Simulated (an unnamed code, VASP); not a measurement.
## One calculation of Yb, two programs

```
Yb
1.0
     3.90560    0.00000    0.00000
    -1.95280    3.38234    0.00000
     0.00000    0.00000    6.42819
Yb
2
Direct
  0.66667 0.33333 0.75000
  0.33333 0.66667 0.25000
```

Change from the starting cell: volume scaled by 1.02.

Alike in both runs: task single point; functional PBEsol; k mesh 8 × 8 × 4; occupations fermi-dirac, width 0.05 eV; collinear spin.

|  | VASP | unnamed code |
| --- | --- | --- |
| version | VASP 6.6.1 | unnamed code |
| potentials or method | VASP PAW PBE potentials, release 64 (Yb), cutoff 520 eV | all-electron LAPW, scalar-relativistic |

The unnamed code gave:

| Quantity | Value |
| --- | --- |
| gap on the k mesh at the Fermi level (eV) | none |
| pressure (GPa) | -3.4 |
| traceless stress, the component that is largest in VASP (GPa) | 0.07 |
| net moment per atom (μB) | 0.00 |

What did VASP give for the same quantities?

gap on the k mesh at the Fermi level (eV): none; pressure (GPa): -5.1; traceless stress, the component that is largest in VASP (GPa): 0.01; net moment per atom (μB): 0.00.

VASP's potentials were made for PBE, not for PBEsol. A gap of «none» marks a metal or a gap that the smearing closes. The unnamed code ran all-electron here, and VASP with PAW potentials.

Spin-orbit coupling is off throughout. Noted on the unnamed code's run: the open f shell may have settled in a state that isn't the lowest.

Time and hardware:

|  | VASP | unnamed code |
| --- | --- | --- |
| wall time | not given | 82 s |
| run on | 1 core | 2 threads |
| processor | Intel Xeon Platinum 8259CL (Skylake/Cascade Lake) | AMD EPYC (Zen 3) |
| launch command | `mpirun -np 1 vasp_std > vasp.out` | `dft run input.yaml --threads 2 --pin off --max-ram 6144MiB --backend cpu --events-out ev --progress --plain --runs-dir out` |

Each time is that of a single run on a shared host, so it is rough. A time includes anything else that the run computed. The unnamed code was a development build.
